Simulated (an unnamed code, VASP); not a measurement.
## Two plane-wave programs on AgPt3

```
Pt Ag
1.0
     2.77469    0.00000    0.00000
     1.38734    2.40295    0.00000
     0.00000    0.00000   32.85866
Pt Ag
6 2
Direct
  0.00000 0.00000 0.25798
  0.33333 0.33333 0.32735
  0.66667 0.66667 0.39573
  0.00000 0.00000 0.46403
  0.33333 0.33333 0.53284
  0.66667 0.66667 0.60243
  0.00000 0.00000 0.67363
  0.33333 0.33333 0.74602
```

Alike in both runs: functional PBEsol; k mesh 18 × 18 × 1; occupations gaussian, width 0.1 eV; no spin polarisation.

The unnamed code relaxed the structure, and its values are those at the end. VASP's run is a single point on that final structure, the one shown.

|  | VASP | unnamed code |
| --- | --- | --- |
| version | VASP 6.6.1 | unnamed code |
| potentials or method | VASP PAW PBE potentials, release 64 (Pt, Ag) | scalar-relativistic, plane waves, PAW |
| plane-wave cutoff (eV) | 400 | 420 |
| valence electrons in the cell | 82 | 146 |

VASP gave:

| Property | Result |
| --- | --- |
| rms of the force components (eV/Å) | 0.005 |

**Question.** What did the unnamed code give for the same quantities?

**Answer.** rms of the force components (eV/Å): 0.000.

VASP's potentials were made for PBE, not for PBEsol. The functional is the same, so the differences come from potentials, cutoffs and numerics. VASP's potentials hold 82 valence electrons a cell and the unnamed code's 146, so a difference there can come from the potentials and not from the codes.

Spin-orbit coupling is off throughout.

Cost of the runs:

|  | unnamed code | VASP |
| --- | --- | --- |
| wall time | 56 s | not given |
| run on | 4 threads | 1 core |
| processor | Arm Neoverse V1 | virtual AMD Turin |
| launch command | `dft run input.yaml --threads 4 --pin off --max-ram 8192MiB --backend cpu --events-out ev --progress --plain --runs-dir out` | `mpirun -np 1 vasp_std > vasp.out` |

Each time is that of a single run on a shared host, so it is rough. The unnamed code's time covers its whole relaxation, of 4 steps. The unnamed code was a development build.
